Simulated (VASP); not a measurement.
F:

```
F
1.0
     2.75000   -1.64000    0.00000
     2.75000    1.64000    0.00000
    -1.53472    0.00000    7.11639
F
4
Direct
  0.96800 0.60200 0.09970
  0.39800 0.03200 0.40030
  0.03200 0.39800 0.90030
  0.60200 0.96800 0.59970
```

- Program: VASP 6.6.1
- Task: relaxation of cell and atoms
- Functional: PBE
- Potentials or basis: VASP PAW PBE potentials, release 64 (F_h)
- Cutoff: 1350 eV
- k mesh: 6 × 6 × 3
- Occupations: fermi-dirac, width 0.05 eV
- Spin: no spin polarisation

At the start: pressure -4.7 GPa; volume 16.05 Å³/atom.

Question: How do energy, volume and symmetry change on relaxing?

Answer: Over 30 steps the energy falls by 38.2 meV/atom and the volume is 16.32 Å³/atom (+1.7 %); space group C2/c (No. 15, to 0.1 Å) before and after.

The path:
| step | energy change (eV) | largest force (eV/Å) | pressure (GPa) | volume (Å³) |
| --- | --- | --- | --- | --- |
| 1 | 0.0000 | 1.9090 | -4.66 | 64.19 |
| 2 | 1.6706 | 11.5898 | 26.13 | 59.87 |
| 3 | -0.1466 | 0.0956 | 0.09 | 62.95 |
| 4 | -0.1467 | 0.0474 | 0.22 | 62.92 |
| 5 | -0.1467 | 0.0240 | 0.35 | 62.90 |
| 6 | -0.1470 | 0.1012 | 0.03 | 63.17 |
| 7 | -0.1470 | 0.0883 | 0.08 | 63.14 |
| 8 | -0.1473 | 0.0845 | 0.08 | 63.22 |
| 9 | -0.1478 | 0.0730 | 0.08 | 63.49 |
| 10 | -0.1488 | 0.0503 | 0.07 | 64.03 |
| 11 | -0.1501 | 0.0168 | 0.06 | 65.12 |
| 12 | -0.1499 | 0.0992 | 0.08 | 67.33 |
| 13 | -0.1504 | 0.0470 | 0.08 | 66.05 |
| 14 | -0.1501 | 0.1019 | -0.31 | 66.61 |
| 15 | -0.1505 | 0.0143 | -0.04 | 66.23 |
| 16 | -0.1505 | 0.0139 | -0.05 | 66.25 |
| 17 | -0.1506 | 0.0131 | -0.05 | 66.31 |
| 18 | -0.1508 | 0.0127 | -0.05 | 66.44 |
| 19 | -0.1511 | 0.0119 | -0.07 | 66.68 |
| 20 | -0.1514 | 0.0090 | -0.14 | 67.19 |
| 21 | -0.1513 | 0.0943 | 0.10 | 67.04 |
| 22 | -0.1514 | 0.0365 | -0.04 | 67.12 |
| 23 | -0.1515 | 0.0374 | -0.03 | 67.06 |
| 24 | -0.1517 | 0.0391 | -0.01 | 66.87 |
| 25 | -0.1521 | 0.0405 | 0.02 | 66.49 |
| 26 | -0.1526 | 0.0342 | 0.07 | 65.74 |
| 27 | -0.1522 | 0.0178 | 0.10 | 64.25 |
| 28 | -0.1527 | 0.0319 | 0.11 | 65.27 |
| 29 | -0.1511 | 0.2330 | -0.53 | 65.35 |
| 30 | -0.1527 | 0.0084 | 0.02 | 65.28 |

Final structure:
```
F
1.0
     2.80967   -1.65344    0.02421
     2.80967    1.65344    0.02421
    -1.50724    0.00000    7.01287
F
4
Direct
  0.95643 0.58058 0.09636
  0.41942 0.04357 0.40364
  0.04357 0.41942 0.90364
  0.58058 0.95643 0.59636
```

The PBE cell relaxation behind this (4 atoms in its input) took 23 min of wall time on one MPI rank of AMD EPYC 9R45 (Zen 5). The command was `mpirun -np 1 vasp_std > vasp.out`. The host was shared with other jobs, which can slow a run.
